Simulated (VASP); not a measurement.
Crystal: Be4TeSe3.

```
Be Te Se
1.0
     5.26500    0.00000    0.00000
     0.00000    5.26500    0.00000
     0.00000    0.00000    5.26500
Be Te Se
4 1 3
Direct
  0.20126 0.20126 0.20126
  0.79874 0.79874 0.20126
  0.79874 0.20126 0.79874
  0.20126 0.79874 0.79874
  0.50000 0.50000 0.50000
  0.50000 0.00000 0.00000
  0.00000 0.50000 0.00000
  0.00000 0.00000 0.50000
```

The cell was generated, and may not be a known phase.

```yaml
Program: VASP 6.6.1
Task: relaxation of cell and atoms
Functional: PBE
Potentials_or_basis: VASP PAW PBE potentials, release 64 (Be, Te, Se)
Cutoff: 600 eV
k_mesh: 2 × 2 × 2
Occupations: gaussian, width 0.15 eV
Spin: no spin polarisation
```

At the start: pressure 3.3 GPa; volume 18.24 Å³/atom.

Where does the relaxation end?

Over 8 steps the energy falls by 267.2 meV/atom and the volume is 18.84 Å³/atom (+3.3 %); space group P-43m (No. 215, to 0.1 Å) before and after.

The path:
```csv
step,energy change (eV),largest force (eV/Å),pressure (GPa),volume (Å³)
1,0.0000,2.3947,3.27,145.95
2,-0.9855,1.6454,-1.22,153.96
3,-1.6406,1.1691,-4.79,163.42
4,-0.6939,1.3013,-8.45,183.49
5,-1.7276,0.6254,-5.93,167.26
6,-1.9835,1.0197,0.51,150.77
7,-2.0788,0.3631,-2.05,156.00
8,-2.1374,0.0238,0.04,150.70
```

Final structure:
```xyz
8
Lattice="5.3216 0.0000 0.0000 0.0000 5.3216 0.0000 0.0000 0.0000 5.3216" Properties=species:S:1:pos:R:3 pbc="T T T"
Be    1.2783    1.2783    1.2783
Be    4.0433    4.0433    1.2783
Be    4.0433    1.2783    4.0433
Be    1.2783    4.0433    4.0433
Te    2.6608    2.6608    2.6608
Se    2.6608    0.0000    0.0000
Se    5.3216    2.6608    0.0000
Se    5.3216    0.0000    2.6608
```

Caveat: the k points lie up to 0.59 Å⁻¹ apart in the final cell.

Run time: the PBE cell relaxation behind this (8 atoms in its input) needed 3.2 min of wall time on one MPI rank of Intel Xeon 8481C. The command was `mpirun -np 1 vasp_std > vasp.out`. The host was shared with other jobs, which can slow a run.
